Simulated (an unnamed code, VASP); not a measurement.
**MoIr4: VASP beside the unnamed code**

```xyz
5
Lattice="4.4088 0.0000 0.0000 0.0000 4.4088 0.0000 0.0000 0.0000 4.4088" Properties=species:S:1:pos:R:3 pbc="T T T"
Mo    2.2044    2.2044    2.2044
Ir    0.0000    0.0000    0.0000
Ir    2.2044    0.0000    0.0000
Ir    0.0000    2.2044    0.0000
Ir    0.0000    0.0000    2.2044
```

Alike in both runs: task relaxation of cell and atoms; functional PBE; k mesh 4 × 4 × 4; occupations gaussian, width 0.1 eV; no spin polarisation.

```csv
,VASP,unnamed code
version,VASP 6.6.1,unnamed code
potentials or method,"VASP PAW PBE potentials, release 64 (Mo_sv, Ir), cutoff 600 eV","scalar-relativistic, plane waves, PAW"
valence electrons in the cell,50,82
```

The unnamed code gave:

| Item | Value |
| --- | --- |
| gap on the k mesh at the Fermi level, each at its own relaxed structure (eV) | none |
| relaxed volume (Å³/atom) | 20.37 |
| relaxed length of the cell vector where the two differ most in proportion (Å) | 4.670 |

**Question.** What did VASP give for the same quantities?

**Answer.** gap on the k mesh at the Fermi level, each at its own relaxed structure (eV): none; relaxed volume (Å³/atom): 20.38; relaxed length of the cell vector where the two differ most in proportion (Å): 4.671.

A gap of «none» marks a metal or a gap that the smearing closes. VASP's potentials hold 50 valence electrons a cell and the unnamed code's 82, so a difference there can come from the potentials and not from the codes.

Neither program's run includes spin-orbit coupling. Noted on VASP's run: the volume moved by over 15 %.

Cost of the runs:

|  | VASP | unnamed code |
| --- | --- | --- |
| wall time | not given | 25 s |
| run on | 1 core | 1 thread |
| processor | Intel Xeon Platinum 8559C (Emerald Rapids) | Intel Xeon at 2.5 GHz (Skylake/Cascade Lake) |
| launch command | `mpirun -np 1 vasp_std > vasp.out` | `dft run input.yaml --threads 1 --pin off --max-ram 2560MiB --backend cpu --events-out ev --progress --plain --runs-dir out` |

Each time is that of a single run on a host shared with other jobs, which can slow it. The unnamed code's time covers its whole relaxation, of 5 steps. The unnamed code was a development build.
